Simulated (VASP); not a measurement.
The system is N2, in a box.

```xyz
2
Lattice="12.0000 0.0000 0.0000 0.0000 12.3000 0.0000 0.0000 0.0000 12.6000" Properties=species:S:1:pos:R:3 pbc="T T T"
N     6.0000    6.1500    5.7489
N     6.0000    6.1500    6.8511
```

Base run:

```yaml
Program: VASP 6.6.1
Functional: PBE
Potentials_or_basis: VASP PAW PBE potentials, release 64 (N)
Cutoff: 520 eV
k_mesh: 1 × 1 × 1
Occupations: fermi-dirac, width 0.01 eV
Spin: no spin polarisation
```

Its results: gap between the frontier levels 8.20 eV; largest force 1.741 eV/Å.

Task: The run is repeated on the same cell with these changes: potentials or basis from VASP PAW PBE potentials, release 64 (N) to VASP PAW PBE potentials, release 64 (N_h); cutoff from 520 eV to 910 eV; further incar settings from ALGO = Normal; EDIFF = 1e-06; NBANDS = 12 to ALGO = Normal; EDIFF = 1e-06; NBANDS = 12; NELMDL = -8. What comes out?

Result: Gap between the frontier levels 8.25 eV; largest force 0.072 eV/Å.

Caveats: the standard files for N, O and F lose accuracy on very short bonds (some runs).

Of two timed runs behind this (PBE single point; inputs of 2 atoms), the shorter needed 2.1 min of wall time and the longer 5.2 min, on one MPI rank of AMD EPYC 7R13 (Zen 3) or Intel Xeon Platinum 8488C (Sapphire Rapids). Launch command: `mpirun -np 1 vasp_gam > vasp.out`. The hosts were shared with other jobs, which can slow a run.
